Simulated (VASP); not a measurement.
# Rb: single point with PBE

Rb:

```xyz
4
Lattice="5.0642 0.0000 0.0000 -2.5321 4.3857 0.0000 0.0000 0.0000 16.7716" Properties=species:S:1:pos:R:3 pbc="T T T"
Rb    0.0000    0.0000    0.0000
Rb    0.0000    2.9238    4.1929
Rb    0.0000    0.0000    8.3858
Rb    2.5321    1.4619   12.5787
```

This isn't the form of Rb at room conditions, which is bcc.

```json
{"Program": "VASP 6.6.1", "Task": "single point", "Functional": "PBE", "Potentials or basis": "VASP PAW PBE potentials, release 64 (Rb_sv)", "Cutoff": "520 eV", "k mesh": "6 × 6 × 1", "Occupations": "gaussian, width 0.1 eV", "Spin": "no spin polarisation"}
```

```
Pressure               : -0.1 GPa
Band gap on the k mesh : zero (bands 18 and 19 overlap by 2.06 eV)
```

Stress tensor (GPa, compression positive):
```
 0.04  0.00  0.00
 0.00  0.04  0.00
 0.00  0.00 -0.27
```

Levels at points of the mesh, in eV from the Fermi level:
```tsv
k point	band 16	band 17	band 18	band 19	band 20	band 21	band 22	band 23
(0.00, 0.00, 0.00)	-13.06	-2.05	-1.41	-1.41	-0.01	0.49	2.13	2.14
(0.50, 0.00, 0.00)	-13.08	-0.03	0.12	0.31	0.38	0.73	0.76	1.35
```

Run time: 45 s on 1 thread of Intel(R) Xeon(R) 6975P-C (Granite Rapids), with other jobs on the host, peak memory 0.45 GiB.

Caveat: the k points lie up to 0.37 Å⁻¹ apart, too coarse for converged energies and pressures of a metal.
